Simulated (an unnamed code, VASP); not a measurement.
One calculation of Al2O3, two programs

```
CELL_PARAMETERS angstrom
2.40430 1.38812 4.37491
-2.40430 1.38812 4.37491
0.00000 -2.77625 4.37491
ATOMIC_POSITIONS crystal
Al 0.14787 0.14787 0.14787
Al 0.35213 0.35213 0.35213
Al 0.64787 0.64787 0.64787
Al 0.85213 0.85213 0.85213
O 0.94384 0.55616 0.25000
O 0.44384 0.75000 0.05616
O 0.55616 0.25000 0.94384
O 0.25000 0.94384 0.55616
O 0.75000 0.05616 0.44384
O 0.05616 0.44384 0.75000
```

Alike in both runs: functional PBE; k mesh 6 × 6 × 6; occupations gaussian, width 0.02 eV; no spin polarisation.

The unnamed code relaxed the structure, and its values are those at the end. VASP's run is a single point on that final structure, the one shown.

|  | VASP | unnamed code |
| --- | --- | --- |
| version | VASP 6.6.1 | unnamed code |
| potentials or method | VASP PAW PBE potentials, release 64 (Al, O) | scalar-relativistic, plane waves, PAW |
| plane-wave cutoff (eV) | 600 | 420 |
| valence electrons in the cell | 48 | 48 |

|  | VASP | unnamed code | unnamed code less VASP |
| --- | --- | --- | --- |
| gap on the k mesh at the Fermi level (eV) | 5.85 | 5.85 | +0.002 |
| least direct gap on the mesh (eV) | 5.85 | 5.85 | +0.002 |
| pressure (GPa) | -0.5 | 0.0 | +0.49 |

Run times:

- unnamed code: 4.1 s of wall time on 8 threads of an Arm Neoverse V2, started by `dft run input.yaml --threads 8 --pin off --max-ram 16384MiB --backend cpu --events-out ev --progress --plain --runs-dir out`.

Each time is that of a single run on a shared host, so it is rough. The unnamed code's time covers its whole relaxation, of 4 steps. The unnamed code was a development build. These times show the scale of the cost.
